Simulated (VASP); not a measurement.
# ThTe2 (Fm-3m) in VASP: further runs

Runs on ThTe2. Level: PBEsol. Tasks: single point.

Program: VASP 6.6.1. These are calculated values, not measurements. Logs are shortened: lines on timing, memory, paths and dates and some standing lists are left out, and cuts for length are marked.

## (1) The cell of the first run

Symmetry: Fm-3m, No. 225, cubic system. The conventional cell has a = 7.436 Å, b = 7.436 Å, c = 7.436 Å, α = 90.00°, β = 90.00°, γ = 90.00°. Th (site symmetry m-3m) has 8 Te at 3.22 Å within 4.2 Å. Within 4.2 Å of Te (site symmetry -43m) lie 4 Th at 3.22 Å and 6 Te at 3.72 Å.

## (2) Single point, PBEsol

INCAR

```
ALGO = Normal ; EDIFF = 1E-7
ENCUT = 520 ; GGA = PS
ISIF = 2 ; ISMEAR = 0
LASPH = T ; LCHARG = F
LREAL = F ; LWAVE = F
NBANDS = 19 ; NELM = 80
PREC = Accurate ; SIGMA = 0.05
```

KPOINTS

```
k-points
0
Gamma
  8 8 8
```

POSCAR

```
ThTe2
1.0
    0.0000000000      3.7178058940      3.7178058940
    3.7178058940      0.0000000000      3.7178058940
    3.7178058940      3.7178058940      0.0000000000
Th Te
1 2
Direct
    0.0000000000      0.0000000000      0.0000000000
    0.2500000000      0.2500000000      0.2500000000
    0.7500000000      0.7500000000      0.7500000000
```

Potentials or basis: VASP PAW PBE potentials, release 64 (Th, Te).

The run is started by

```
$ cat potpaw_PBE.64/Th/POTCAR potpaw_PBE.64/Te/POTCAR > POTCAR
$ mpirun -np 1 vasp_std > vasp.out
```

OUTCAR:

```text
EDIFF = 1E-7
   ENCUT = 520
   GGA = PS
   ISIF = 2
   ISMEAR = 0
   LASPH = T
   LREAL = F
   NELM = 80
   PREC = Accurate

 ion  position               nearest neighbor table
   1  0.000  0.000  0.000-   2 3.22   3 3.22   3 3.22   3 3.22   3 3.22   2 3.22   2 3.22   2 3.22

   2  0.250  0.250  0.250-   1 3.22   1 3.22   1 3.22   1 3.22
   3  0.750  0.750  0.750-   1 3.22   1 3.22   1 3.22   1 3.22

  LATTYP: Found a face centered cubic cell.
 ALAT       =     7.4356117880

  Lattice vectors:

 A1 = (   0.0000000000,   3.7178058940,   3.7178058940)
 A2 = (   3.7178058940,   0.0000000000,   3.7178058940)
 A3 = (   3.7178058940,   3.7178058940,   0.0000000000)

Analysis of symmetry for initial positions (statically):
=====================================================================
 Subroutine PRICEL returns:
 Original cell was already a primitive cell.

 Routine SETGRP: Setting up the symmetry group for a
 face centered cubic supercell.

 Subroutine GETGRP returns: Found 48 space group operations
 (whereof 48 operations were pure point group operations)
 out of a pool of 48 trial point group operations.

The static configuration has the point symmetry O_h .

Analysis of symmetry for dynamics (positions and initial velocities):
=====================================================================
 Subroutine PRICEL returns:
 Original cell was already a primitive cell.

 Routine SETGRP: Setting up the symmetry group for a
 face centered cubic supercell.

 Subroutine GETGRP returns: Found 48 space group operations
 (whereof 48 operations were pure point group operations)
 out of a pool of 48 trial point group operations.

The dynamic configuration has the point symmetry O_h .

 Subroutine INISYM returns: Found 48 space group operations
 (whereof 48 operations are pure point group operations),
 and found     1 'primitive' translations

----------------------------------------------------------------------------------------

                                     Primitive cell

  volume of cell :     102.7756

  direct lattice vectors                    reciprocal lattice vectors
     0.000000000  3.717805894  3.717805894    -0.134487925  0.134487925  0.134487925
     3.717805894  0.000000000  3.717805894     0.134487925 -0.134487925  0.134487925
     3.717805894  3.717805894  0.000000000     0.134487925  0.134487925 -0.134487925

  length of vectors
     5.257771518  5.257771518  5.257771518     0.232939919  0.232939919  0.232939919

[... 76 lines left out ...]
   ISPIN  =      1    spin polarized calculation?
   LNONCOLLINEAR =      F non collinear calculations
   LSORBIT =      F    spin-orbit coupling
   LASPH  =      T    aspherical Exc in radial PAW
   ENCUT  =  520.0 eV  38.22 Ry    6.18 a.u.   9.78  9.78  9.78*2*pi/ulx,y,z
   NELM   =     80;   NELMIN=  2; NELMDL= -5     # of ELM steps
   EDIFF  = 0.1E-06   stopping-criterion for ELM
   LREAL  =      F    real-space projection
   EDIFFG = 0.1E-05   stopping-criterion for IOM
   NSW    =      0    number of steps for IOM
   IBRION =     -1    ionic relax: 0-MD 1-quasi-New 2-CG
   NFREE  =      0    steps in history (QN), initial steepest desc. (CG)
   ISIF   =      2    stress and relaxation
   ISYM   =      2    0-nonsym 1-usesym 2-fastsym
   POTIM  = 0.5000    time-step for ionic-motion
   TEBEG  =    0.0;   TEEND  =   0.0 temperature during run
   PSTRESS=    0.0 pullay stress
   NELECT =      24.0000    total number of electrons
   NUPDOWN=      -1.0000    fix difference up-down
   EMIN   =  10.00;   EMAX   =-10.00  energy-range for DOS
[... 5 lines left out ...]
     AMIX     =   0.40;   BMIX     =  1.00
     AMIX_MAG =   1.60;   BMIX_MAG =  1.00
  volume/ion in A,a.u.               =      34.26       231.19
  Fermi-wavevector in a.u.,A,eV,Ry     =   1.008127  1.905084 13.827871  1.016320
  Thomas-Fermi vector in A             =   2.140975
   LORBIT       =      0    0 simple, 1 ext, 2 COOP (PROOUT), +10 PAW based schemes
   GGA     = PS    functional components
   LHFCALC =     F    Hartree Fock is set to
   AEXX    =    0.0000 exact exchange contribution
   IVDW    =     0    specifies the selected vdW correction
   LEPSILON=     F    determine dielectric tensor
   LRPA    =     F    only Hartree local field effects (RPA)
 non-spin polarized calculation
 Gauss-broadening in eV      SIGMA  =   0.05
  energy-cutoff  :      520.00
  volume of cell :      102.78
 maximum number of plane-waves:      2788
   NGX = 19   NGY = 19   NGZ = 19

 number of electron      23.9999998 magnetization

 Free energy of the ion-electron system (eV)
  ---------------------------------------------------
  ext. energy  EPLUGINS =         0.00000000
  ---------------------------------------------------
  free energy    TOTEN  =       -18.45133045 eV

  energy without entropy =      -18.45133045  energy(sigma->0) =      -18.45133045

 E-fermi :   6.2754     XC(G=0):  -9.5112

 val. band max:        5.9392932429   @ k =   0.5000   0.5000   0.0000
 cond. band min:       6.6162062604   @ k =   0.5000   0.5000   0.0000
 fundamental gap:      0.6769130175
 Fermi energy:         6.2754239819

 k-point     1 :       0.0000    0.0000    0.0000
  band No.  band energies     occupation
      1     -33.8412      2.00000
      2     -11.7736      2.00000
      3     -11.7736      2.00000
      4     -11.7736      2.00000
      5      -5.8103      2.00000
      6      -3.5269      2.00000
[... 505 lines left out ...]
      6      -4.3012      2.00000
[... 11 lines left out ...]
     18       8.1668      0.00000
     19       8.3496      0.00000

 [... further k-points ...]

------------------------ aborting loop because EDIFF is reached ----------------------------------------

  FORCE on cell =-STRESS in cart. coord.  units (eV):
  Direction    XX          YY          ZZ          XY          YZ          ZX
  --------------------------------------------------------------------------------------
  -------------------------------------------------------------------------------------
  Total        0.0559129      0.0559129      0.0559129     -0.0000000     -0.0000000     -0.0000000
  in kB        0.8716302      0.8716302      0.8716302     -0.0000000     -0.0000000     -0.0000000
  external PRESSURE =       0.8716302 kB  Pullay stress =       0.0000000 kB

 VOLUME and BASIS-vectors are now :
 -----------------------------------------------------------------------------
  energy-cutoff  :      520.00
  volume of cell :      102.78
      direct lattice vectors                 reciprocal lattice vectors
     0.000000000  3.717805894  3.717805894    -0.134487925  0.134487925  0.134487925
     3.717805894  0.000000000  3.717805894     0.134487925 -0.134487925  0.134487925
     3.717805894  3.717805894  0.000000000     0.134487925  0.134487925 -0.134487925

 POSITION                                       TOTAL-FORCE (eV/Angst)
 -----------------------------------------------------------------------------------
      0.00000      0.00000      0.00000        -0.000000     -0.000000     -0.000000
      1.85890      1.85890      1.85890        -0.000000     -0.000000     -0.000000
      5.57671      5.57671      5.57671         0.000000      0.000000      0.000000
 -----------------------------------------------------------------------------------
    total drift:                               -0.000000      0.000000      0.000000

  FREE ENERGIE OF THE ION-ELECTRON SYSTEM (eV)
  ---------------------------------------------------
  free  energy   TOTEN  =       -18.4513304457 eV

  energy  without entropy=      -18.4513304457  energy(sigma->0) =      -18.45133045
```

OSZICAR:

```text
N       E                     dE             d eps       ncg     rms          rms(c)
DAV:   1     0.184864907943E+03    0.18486E+03   -0.95771E+03  1102   0.110E+03
DAV:   2     0.601679084295E+01   -0.17885E+03   -0.17432E+03  1357   0.219E+02
DAV:   3    -0.185117864437E+02   -0.24529E+02   -0.23897E+02  1598   0.814E+01
DAV:   4    -0.195985518855E+02   -0.10868E+01   -0.10855E+01  1972   0.175E+01
DAV:   5    -0.196091573339E+02   -0.10605E-01   -0.10602E-01  1684   0.156E+00    0.270E+01
DAV:   6    -0.184794870387E+02    0.11297E+01   -0.44384E+00  1560   0.910E+00    0.201E+01
DAV:   7    -0.184737830193E+02    0.57040E-02   -0.10348E+00  1892   0.527E+00    0.840E+00
DAV:   8    -0.184693860611E+02    0.43970E-02   -0.56101E-01  1573   0.334E+00    0.116E+00
DAV:   9    -0.184528097261E+02    0.16576E-01   -0.21137E-01  1547   0.197E+00    0.306E-01
DAV:  10    -0.184511075426E+02    0.17022E-02   -0.11570E-02  1571   0.585E-01    0.482E-01
DAV:  11    -0.184512898164E+02   -0.18227E-03   -0.15049E-03  2021   0.196E-01    0.120E-01
DAV:  12    -0.184513107847E+02   -0.20968E-04   -0.22014E-04  1654   0.770E-02    0.292E-02
DAV:  13    -0.184513293427E+02   -0.18558E-04   -0.60079E-05  1410   0.358E-02    0.274E-02
DAV:  14    -0.184513302574E+02   -0.91465E-06   -0.35978E-06  1766   0.106E-02    0.225E-02
DAV:  15    -0.184513304219E+02   -0.16454E-06   -0.10067E-06  1514   0.435E-03    0.551E-03
DAV:  16    -0.184513304457E+02   -0.23811E-07   -0.73382E-08  1062   0.155E-03
   1 F= -.18451330E+02 E0= -.18451330E+02  d E =-.500536E-23
```

stdout:

```text
POSCAR found type information on POSCAR ThTe
 POSCAR found :  2 types and       3 ions
 scaLAPACK will be used
 -----------------------------------------------------------------------------
|                                                                             |
|                                                                             |
|     You enforced a specific xc type in the INCAR file but a different       |
|     I HOPE YOU KNOW WHAT YOU ARE DOING!                                     |
|                                                                             |
 -----------------------------------------------------------------------------

 LDA part: xc-table for (Slater+PW92), standard interpolation
 POSCAR, INCAR and KPOINTS ok, starting setup
 FFT: planning ... GRIDC
 FFT: planning ... GRID_SOFT
 FFT: planning ... GRID
 WAVECAR not read
 entering main loop
```

Run time: 59 s. Hardware: 1 thread of Intel Xeon Platinum 8559C (Emerald Rapids), shared host; peak memory 0.27 GiB.

What came out:

```yaml
Free_energy: -18.4513 eV
Pressure: 0.1 GPa
Band_gap_on_the_k_mesh: 0.68 eV
```

Levels at points of the mesh, in eV from the valence-band top:
| k point | band 10 | band 11 | band 12 | band 13 | band 14 | band 15 |
| --- | --- | --- | --- | --- | --- | --- |
| (0.00, 0.00, 0.00) | -0.48 | -0.48 | -0.48 | 0.93 | 0.93 | 2.24 |
| (0.50, 0.00, 0.00) | -2.10 | -1.67 | -1.67 | 1.49 | 1.49 | 1.74 |
| (0.50, 0.50, 0.00) | -1.01 | -1.01 | 0.00 | 0.68 | 1.70 | 2.05 |

Caveat: the PAW data sets were made with another functional, which shifts forces and pressure a little; spin-orbit coupling is left out, which moves the levels of the heavy elements.

## (3) Single point, PBEsol (34.24 Å³/atom)

INCAR

```
SYSTEM = ThTe2
PREC = Accurate ; ENCUT = 520
EDIFF = 1E-6 ; ISMEAR = 0
SIGMA = 0.05 ; LREAL = .FALSE.
LASPH = .TRUE. ; NELM = 60
ALGO = Normal ; ISIF = 2
LWAVE = .FALSE. ; LCHARG = .FALSE.
GGA = PS ; NBANDS = 19
```

KPOINTS

```
Automatic mesh
0
G
  8 8 8
  0 0 0
```

POSCAR

```
ThTe2
1.0
    0.0000000000      3.7171868031      3.7171868031
    3.7171868031      0.0000000000      3.7171868031
    3.7171868031      3.7171868031      0.0000000000
Th Te
1 2
Direct
    0.0000000000      0.0000000000      0.0000000000
    0.2500000000      0.2500000000      0.2500000000
    0.7500000000      0.7500000000      0.7500000000
```

Potentials or basis: VASP PAW PBE potentials, release 64 (Th, Te).

The run is started by

```
$ cat potpaw_PBE.64/Th/POTCAR potpaw_PBE.64/Te/POTCAR > POTCAR
$ mpirun -np 1 vasp_std > vasp.out
```

It took 48 s on 1 thread of Intel Xeon Platinum 8559C (Emerald Rapids), shared host; peak memory 0.28 GiB.

It converged, with:

* Free energy: -18.4513 eV
* Pressure: 0.1 GPa
* Band gap on the k mesh: 0.68 eV

Levels at points of the mesh, in eV from the valence-band top:
```csv
k point,band 9,band 10,band 11,band 12,band 13,band 14,band 15,band 16
"(0.00, 0.00, 0.00)",-3.94,-0.48,-0.48,-0.48,0.93,0.93,2.24,2.24
"(0.50, 0.00, 0.00)",-2.55,-2.10,-1.67,-1.67,1.49,1.49,1.74,2.09
"(0.50, 0.50, 0.00)",-2.93,-1.01,-1.01,0.00,0.68,1.70,2.05,2.05
```

Caveat: the PAW data sets were made with another functional, which shifts forces and pressure a little; spin-orbit coupling is left out, which moves the levels of the heavy elements.
